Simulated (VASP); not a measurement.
## Y2CF2: single point with r2SCANh

Y2CF2:

```xyz
5
Lattice="3.6643 0.0000 0.0000 -1.8321 3.1734 0.0000 0.0000 0.0000 6.3209" Properties=species:S:1:pos:R:3 pbc="T T T"
Y     0.0000    2.1156    1.3537
Y     1.8321    1.0578    4.9671
C     0.0000    0.0000    0.0000
F     0.0000    2.1156    3.8722
F     1.8321    1.0578    2.4487
```

* Program: VASP 6.6.1
* Task: single point
* Functional: r2SCANh
* Potentials or basis: VASP PAW PBE potentials, release 64 (Y_sv, C, F)
* Cutoff: 520 eV
* k mesh: 6 × 6 × 2
* Occupations: gaussian, width 0.01 eV
* Spin: no spin polarisation
* Dipole correction: no
* Grid for exact exchange (PRECFOCK): Fast
* Further INCAR settings: ALGO = Normal; EDIFF = 1e-06; NBANDS = 28
* Share of exact exchange: 0.1

```
Pressure               : -0.6 GPa
Largest force          : 0.043 eV/Å
Band gap on the k mesh : 2.00 eV (least direct gap 2.18 eV)
```

Forces in eV/Å, atoms in the order of the input:
```
Y    0.000  0.000 -0.043
Y    0.000  0.000  0.043
C    0.000  0.000  0.000
F    0.000  0.000 -0.012
F    0.000  0.000  0.012
```

Stress tensor (GPa, compression positive):
```
-0.52  0.00  0.00
 0.00 -0.52  0.00
 0.00  0.00 -0.87
```

Levels at points of the mesh, in eV from the valence-band top:
```
           k point  band 16  band 17  band 18  band 19  band 20  band 21  band 22  band 23  band 24  band 25
(0.00, 0.00, 0.00)    -6.85    -6.85    -1.35    -0.02    -0.02     3.90     3.97     3.97     5.16     6.16
(0.50, 0.00, 0.00)    -6.56    -6.42    -1.66    -0.47    -0.18     2.00     5.25     5.99     6.41     6.69
(0.00, 0.00, 0.50)    -6.81    -6.37    -1.54     0.00     0.00     4.10     4.10     4.34     5.27     6.14
(0.50, 0.00, 0.50)    -6.51    -6.43    -1.45    -0.57    -0.23     2.49     5.01     6.60     6.67     6.90
```

Run time: 11 min on 4 MPI ranks on Intel(R) Xeon(R) Platinum 8375C CPU @ 2.90GHz (Ice Lake), with other jobs on the host, peak memory 0.22 GiB a rank.

Caveat: the k points lie up to 0.50 Å⁻¹ apart; the PAW data sets were made with another functional, which shifts forces and pressure a little. A k mesh can miss the band edges.
